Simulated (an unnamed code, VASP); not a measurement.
## Sb: VASP beside the unnamed code

The input INCAR:

```
SYSTEM = Sb
ALGO = Normal ; EDIFF = 1E-8
ENCUT = 520 ; GGA = PE
ISIF = 2 ; ISMEAR = -1
LASPH = .TRUE. ; LCHARG = .FALSE.
LEFG = .TRUE. ; LREAL = .FALSE.
LWAVE = .FALSE. ; NBANDS = 8
NELM = 80 ; PREC = Accurate
SIGMA = 0.05
```

The input KPOINTS:

```
k-points
0
G
  19 19 19
  0 0 0
```

POSCAR

```
Sb
1.0
   -1.5050000000      1.5050000000      2.4800000000
    1.5050000000     -1.5050000000      2.4800000000
    1.5050000000      1.5050000000     -2.4800000000
Sb
1
Direct
    0.0000000000      0.0000000000      0.0000000000
```

Input for the unnamed code:

```yaml
crystal:
  lattice:
    - [-1.505, 1.505, 2.48]
    - [1.505, -1.505, 2.48]
    - [1.505, 1.505, -2.48]
  atoms:
    - { symbol: Sb, position: [0.0, 0.0, 0.0] }
kpoints:
  mp_grid: { grid: [19, 19, 19] }
scf:
  occupations: { method: fermi_dirac, width: 0.05 }
hamiltonian:
  xc: pbe
  pseudopotentials: { kind: paw }
output:
  forces: true
  stress: true
  eigenvalues: true
  efg: { contact_densities: true }
basis:
  ecutwfc: 600
```

Alike in both runs: task electric field gradients; functional PBE; k mesh 19 × 19 × 19; occupations fermi-dirac, width 0.05 eV; no spin polarisation.

|  | VASP | unnamed code |
| --- | --- | --- |
| version | VASP 6.6.1 | unnamed code |
| potentials or method | VASP PAW PBE potentials, release 64 (Sb) | PAW with the unnamed code's default frozen-core files, scalar-relativistic |
| plane-wave cutoff (eV) | 520 | 600 |
| valence electrons in the cell | 5 | 15 |

The unnamed code gave:

```
pressure (GPa)                                                : 19.2
traceless stress, the component that is largest in VASP (GPa) : -1.47
size of Vzz on the site where it differs most (V/Å²)          : 38.4
```

Question: What did VASP give for the same quantities?

Answer: Pressure (GPa): 19.2; traceless stress, the component that is largest in VASP (GPa): -1.56; size of Vzz on the site where it differs most (V/Å²): 39.0.

VASP's potentials hold 5 valence electrons a cell and the unnamed code's 15, so a difference there can come from the potentials and not from the codes.

Neither program's run includes spin-orbit coupling.

Run times:

|  | VASP | unnamed code |
| --- | --- | --- |
| wall time | not given | 6.5 s |
| run on | 1 core | 1 thread |
| processor | virtual AMD Turin | Intel Xeon 6975P-C (Granite Rapids) |
| launch command | `mpirun -np 1 vasp_std > vasp.out` | `dft run input.yaml --threads 1 --pin off --max-ram 2048MiB --backend cpu --events-out ev --progress --plain --runs-dir out` |

Each run was timed once on a shared host, so it is rough. A time includes anything else that the run computed. The unnamed code was a development build.
